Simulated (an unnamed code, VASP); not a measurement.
PtSe2: VASP beside the unnamed code

```
Pt Se
1.0
     3.66576    0.00000    0.00000
    -1.83288    3.17464    0.00000
     0.00000    0.00000   30.06206
Pt Se
1 2
Cartesian
  0.0000 0.0000 9.0000
  0.0000 2.1164 10.3381
  1.8329 1.0582 7.6619
```

Change from the starting cell: hydrostatic strain -1.0%.

Alike in both runs: task single point; functional HSE06; k mesh 6 × 6 × 1; no spin polarisation.

```csv
,VASP,unnamed code
version,VASP 6.6.1,unnamed code
potentials or method,"VASP PAW PBE potentials, release 64 (Pt, Se)","plane waves, PAW"
plane-wave cutoff (eV),520,420
occupations,"gaussian, width 0.01 eV",fixed
valence electrons in the cell,22,50
```

VASP gave:

* gap on the k mesh at the Fermi level (eV): 2.15
* rms of the force components (eV/Å): 0.135

Task: Which values does the unnamed code return?

Result: gap on the k mesh at the Fermi level (eV): 2.17; rms of the force components (eV/Å): 0.128.

Atom by atom the forces differ by 0.008 eV/Å (rms over components). VASP's potentials hold 22 valence electrons a cell and the unnamed code's 50, so a difference there can come from the potentials and not from the codes. The unnamed code's warnings: stress exchange threshold loose, stress scf threshold loose.

Neither program's run includes spin-orbit coupling.

Cost of the runs:

|  | VASP | unnamed code |
| --- | --- | --- |
| wall time | not given | 38 s |
| run on | 1 core | 2 threads |
| processor | Intel Xeon 6975P-C (Granite Rapids) | AMD EPYC 7R13 (Zen 3) |
| GPUs | none | 1 NVIDIA H100 GPU |
| launch command | `mpirun -np 1 vasp_std > vasp.out` | not recorded |

Each time is that of a single run on a shared host, so it is rough. A time includes anything else that the run computed. The unnamed code was a development build. These times show the scale of the cost.
